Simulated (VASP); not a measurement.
Crystal: Pa.

```xyz
1
Lattice="-1.9868 1.9868 1.6390 1.9868 -1.9868 1.6390 1.9868 1.9868 -1.6390" Properties=species:S:1:pos:R:3 pbc="T T T"
Pa    0.0000    0.0000    0.0000
```

Base run:

| Quantity | Value |
| --- | --- |
| Program | VASP 6.6.1 |
| Functional | PBE |
| Potentials or basis | VASP PAW PBE potentials, release 64 (Pa) |
| Cutoff | 500 eV |
| k mesh | 7 × 7 × 7 |
| Occupations | methfessel-paxton, width 0.05 eV |
| Spin | no spin polarisation |

Its results: band gap on the k mesh zero (an odd number of electrons rules out a gap without spin polarisation); pressure -5.1 GPa.

**Question.** The run is repeated on the same cell with these changes: occupations from methfessel-paxton, width 0.05 eV to fermi-dirac, width 0.1 eV. What comes out?

**Answer.** Band gap on the k mesh zero (an odd number of electrons rules out a gap without spin polarisation); pressure -4.6 GPa.

Caveats: the cell stands under tension; spin-orbit coupling is left out, which moves the levels of the heavy elements.

Timing: two timed runs behind this (PBE single point) took 11 s of wall time each, on one MPI rank of AMD EPYC 7R13 (Zen 3). Launch command: `mpirun -np 1 vasp_std > vasp.out`. The hosts were shared, so the times are rough.
